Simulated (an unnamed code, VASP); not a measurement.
## SiNi2: VASP beside the unnamed code

```
Si Ni
1.0
     3.86846    0.00000    0.00000
    -1.93423    3.35019    0.00000
     0.00000    0.00000    4.91699
Si Ni
2 4
Direct
  0.33333 0.66667 0.75000
  0.66667 0.33333 0.25000
  0.00000 0.00000 0.97712
  0.00000 0.00000 0.52288
  0.33333 0.66667 0.25000
  0.66667 0.33333 0.75000
```

Change from the starting cell: mode 14 (307.9 1/cm) frozen in, largest displacement +0.113 Å.

Alike in both runs: task single point; functional PBEsol; k mesh 12 × 12 × 10; occupations gaussian, width 0.15 eV; no spin polarisation.

```csv
,VASP,unnamed code
version,VASP 6.6.1,unnamed code
potentials or method,"VASP PAW PBE potentials, release 64 (Si, Ni)","scalar-relativistic, plane waves, PAW"
plane-wave cutoff (eV),520,420
valence electrons in the cell,48,80
```

The unnamed code gave:

| Item | Value |
| --- | --- |
| gap on the k mesh at the Fermi level (eV) | none |
| pressure (GPa) | 2.3 |
| traceless stress, the component that is largest in VASP (GPa) | 2.27 |
| rms of the force components (eV/Å) | 0.848 |

Task: What did VASP give for the same quantities?

Result: gap on the k mesh at the Fermi level (eV): none; pressure (GPa): 2.5; traceless stress, the component that is largest in VASP (GPa): 2.08; rms of the force components (eV/Å): 0.841.

VASP's potentials were made for PBE, not for PBEsol. Atom by atom the forces differ by 0.006 eV/Å (rms over components). A gap of «none» marks a metal or a gap that the smearing closes. VASP's potentials hold 48 valence electrons a cell and the unnamed code's 80, so a difference there can come from the potentials and not from the codes.

Run times:

|  | VASP | unnamed code |
| --- | --- | --- |
| wall time | not given | 32 s |
| run on | 1 core | 2 threads |
| processor | AMD EPYC 9R14 (Zen 4) | Intel Xeon at 2.5 GHz (Skylake/Cascade Lake) |
| launch command | `mpirun -np 1 vasp_std > vasp.out` | `dft run input.yaml --threads 2 --pin off --max-ram 5120MiB --backend cpu --events-out ev --progress --plain --runs-dir out` |

Each time is that of a single run on a host shared with other jobs, which can slow it. A run may also have computed things that aren't shown. The unnamed code was a development build. These times show the scale of the cost.
